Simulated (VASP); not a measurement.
Input of a VASP 6.6.1 run:

INCAR

```
  PREC = Accurate
  ENCUT = 520
  EDIFF = 1E-6
  ISMEAR = 0
  SIGMA = 0.1
  LREAL = False
  LASPH = True
  NELM = 60
  ALGO = Normal
  ISIF = 2
  LWAVE = False
  LCHARG = True
  GGA = RE
  LELF = True
  LVHAR = True
  NBANDS = 21
```

File KPOINTS:

```
Automatic mesh
0
Gamma
  10 10 6
```

Contents of POSCAR:

```
Si
1.0
    3.8867640409      0.0000000000      0.0000000000
    0.0000000000      4.0603223545      0.0000000000
    0.0000000000      0.0000000000      6.9743867463
Si
6
Direct
    0.0000000000      0.5000000000      0.2500000000
    0.0000000000      0.5000000000      0.7500000000
    0.2480783163      0.8256026290      0.5000000000
    0.7519216837      0.1743973710      0.5000000000
    0.7519216837      0.8256026290      0.0000000000
    0.2480783163      0.1743973710      0.0000000000
```

Potentials or basis: VASP PAW PBE potentials, release 64 (Si).

Launch:

```sh
$ cat potpaw_PBE.64/Si/POTCAR > POTCAR
$ mpirun -np 1 vasp_std > vasp.out
```

Predict the largest force.

0.010 eV/Å.

Estimate the band gap on the k mesh.

zero (bands 12 and 13 overlap by 0.24 eV).

Estimate the pressure.

-0.2 GPa.

Forces in eV/Å, atoms in the order of the input:
```
Si   0.000  0.000  0.000
Si   0.000  0.000  0.000
Si  -0.010  0.000  0.000
Si   0.010  0.000  0.000
Si   0.010  0.000  0.000
Si  -0.010  0.000  0.000
```

Caveat: semilocal functionals underestimate gaps, and a narrow one can read as zero; the PAW data sets were made with another functional, which shifts forces and pressure a little.

The revPBE single point behind this (6 atoms in its input) took 2.4 min on one MPI rank of AMD EPYC 9R45 (Zen 5). The host was shared with other jobs, which can slow a run.
